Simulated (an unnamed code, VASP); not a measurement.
# Two plane-wave programs on Te4Mo3

```
Te Mo
1.0
     5.07869    2.93218    3.88112
    -5.07869    2.93218    3.88112
     0.00000   -5.86437    3.88112
Te Mo
8 6
Direct
  0.29258 0.29258 0.29258
  0.70742 0.70742 0.70742
  0.87852 0.61729 0.24603
  0.24603 0.87852 0.61729
  0.61729 0.24603 0.87852
  0.12148 0.38271 0.75397
  0.75397 0.12148 0.38271
  0.38271 0.75397 0.12148
  0.95564 0.25749 0.08164
  0.08164 0.95564 0.25749
  0.25749 0.08164 0.95564
  0.04436 0.74251 0.91836
  0.91836 0.04436 0.74251
  0.74251 0.91836 0.04436
```

Alike in both runs: functional r2SCAN; k mesh 5 × 5 × 5; occupations fermi-dirac, width 0.1 eV; no spin polarisation.

The unnamed code relaxed the structure, and its values are those at the end. VASP's run is a single point on that final structure, the one shown.

|  | VASP | unnamed code |
| --- | --- | --- |
| version | VASP 6.6.1 | unnamed code |
| potentials or method | VASP PAW PBE potentials, release 64 (Te, Mo_sv) | PAW plane waves |
| plane-wave cutoff (eV) | 520 | 500 |
| valence electrons in the cell | 132 | 212 |

|  | VASP | unnamed code | unnamed code less VASP |
| --- | --- | --- | --- |
| pressure (GPa) | 3.0 | 2.8 | -0.23 |
| rms of the force components (eV/Å) | 0.024 | 0.004 | -0.0196 |

VASP's potentials were made for PBE, not for r2SCAN. The functional is the same, so the differences come from potentials, cutoffs and numerics. VASP's potentials hold 132 valence electrons a cell and the unnamed code's 212, so a difference there can come from the potentials and not from the codes. The unnamed code's warnings: stress scf threshold loose.

Neither program's run includes spin-orbit coupling.

Time and hardware:

- unnamed code: 237 s of wall time on 4 threads of an Intel Xeon Platinum 8488C (Sapphire Rapids), started by `dft run input.yaml --threads 4 --pin off --max-ram 10240MiB --backend cpu --events-out ev --progress --plain --runs-dir out`.

Each time is that of a single run on a shared host, so it is rough. The unnamed code's time covers its whole relaxation, of 5 steps. The unnamed code was a development build. These times show the scale of the cost.
